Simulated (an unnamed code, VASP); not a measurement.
## One calculation of AlC2, two programs

```xyz
6
Lattice="2.0908 -2.6587 0.0000 2.0908 2.6587 0.0000 0.0000 0.0000 6.2362" Properties=species:S:1:pos:R:3 pbc="T T T"
Al    2.0908    1.3294    2.0815
Al    2.0908   -1.3294    4.1547
C     2.7772   -1.3294    0.6374
C     1.4043   -1.3294    0.6374
C     1.4043    1.3294    5.5988
C     2.7772    1.3294    5.5988
```

Alike in both runs: functional PBE; k mesh 4 × 4 × 4; occupations gaussian, width 0.1 eV; no spin polarisation.

The unnamed code relaxed the structure, and its values are those at the end. VASP's run is a single point on that final structure, the one shown.

```csv
,VASP,unnamed code
version,VASP 6.6.1,unnamed code
potentials or method,"VASP PAW PBE potentials, release 64 (Al, C)","scalar-relativistic, plane waves, PAW"
plane-wave cutoff (eV),520,420
valence electrons in the cell,22,22
```

```tsv
	VASP	unnamed code	unnamed code less VASP
gap on the k mesh at the Fermi level (eV)	none	none	-
pressure (GPa)	0.2	0.1	-0.16
rms of the force components (eV/Å)	0.022	0.002	-0.0196
```

A gap of «none» marks a metal or a gap that the smearing closes.

The k mesh is coarse, so the values compare programs but aren't converged.

Run times:

- unnamed code: 30 s of wall time on 1 thread of an Arm Neoverse V1, started by `dft run input.yaml --threads 1 --pin off --max-ram 2560MiB --backend cpu --events-out ev --progress --plain --runs-dir out`.

Each time is that of a single run on a host shared with other jobs, which can slow it. The unnamed code's time covers its whole relaxation, of 15 steps. The unnamed code was a development build. These times show the scale of the cost.
